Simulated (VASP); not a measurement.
A run of VASP 6.6.1 is set up as follows.

File POSCAR:

```
BaHfO3
1.0
    4.1348564444      0.0000000000      0.0000000000
    0.0000000000      4.1348564444      0.0000000000
    0.0000000000      0.0000000000      4.1348534635
Ba Hf O
1 1 3
Direct
    0.5000000000      0.5000000000      0.9979971341
    0.0000000000      0.0000000000      0.4979944383
    0.0000000000      0.5000000000      0.4980131608
    0.5000000000      0.0000000000      0.4980131608
    0.0000000000      0.0000000000      0.9980038959
```

Contents of INCAR.step1:

```
SYSTEM = BaHfO3
PREC     = Accurate       ! precision mode
ENCUT    = 520            ! plane-wave cutoff, eV
ISMEAR   = 0              ! smearing method
SIGMA    = 0.01           ! smearing width, eV
LREAL    = .False.        ! projectors in reciprocal space
LASPH    = .True.         ! aspherical terms in the spheres
NELM     = 100            ! most SCF steps
NBANDS   = 27             ! bands
GGA      = PE             ! functional
ALGO     = Normal         ! electronic algorithm
EDIFF    = 1E-4           ! SCF threshold, eV
LWAVE    = .True.         ! write WAVECAR
LCHARG   = .False.        ! write CHGCAR
```

File INCAR.step2:

```
SYSTEM = BaHfO3
PREC     = Accurate       ! precision mode
ENCUT    = 520            ! plane-wave cutoff, eV
EDIFF    = 1E-7           ! SCF threshold, eV
ISMEAR   = 0              ! smearing method
SIGMA    = 0.01           ! smearing width, eV
LREAL    = .False.        ! projectors in reciprocal space
LASPH    = .True.         ! aspherical terms in the spheres
NELM     = 100            ! most SCF steps
ALGO     = Normal         ! electronic algorithm
ISIF     = 2              ! what is computed and relaxed
LWAVE    = .False.        ! write WAVECAR
LCHARG   = .False.        ! write CHGCAR
METAGGA  = R2SCAN         ! meta-GGA
LMIXTAU  = .True.       
NBANDS   = 27             ! bands
ISTART   = 1
```

Contents of KPOINTS:

```
Automatic mesh
0
Gamma
  6 6 6
  0 0 0
```

Potentials or basis: VASP PAW PBE potentials, release 64 (Ba_sv, Hf_pv, O).

The run is started by

```console
$ cat potpaw_PBE.64/Ba_sv/POTCAR potpaw_PBE.64/Hf_pv/POTCAR potpaw_PBE.64/O/POTCAR > POTCAR
$ cp INCAR.step1 INCAR
$ mpirun -np 1 vasp_std > vasp.out
$ cp INCAR.step2 INCAR
$ mpirun -np 1 vasp_std > vasp.out
```

(1) Predict the pressure.

(2) Predict the band gap on the k mesh.

Results:

(1) 4.9 GPa.

(2) 4.18 eV (least direct gap 4.38 eV).

Caveat: the cell stands under pressure; the PAW data sets were made with another functional, which shifts forces and pressure a little; spin-orbit coupling is left out, which moves the levels of the heavy elements.

The r2SCAN single point behind this (5 atoms in its input) took 86 s on one MPI rank of Intel Xeon 6975P-C (Granite Rapids). The host was shared, so the time is rough.
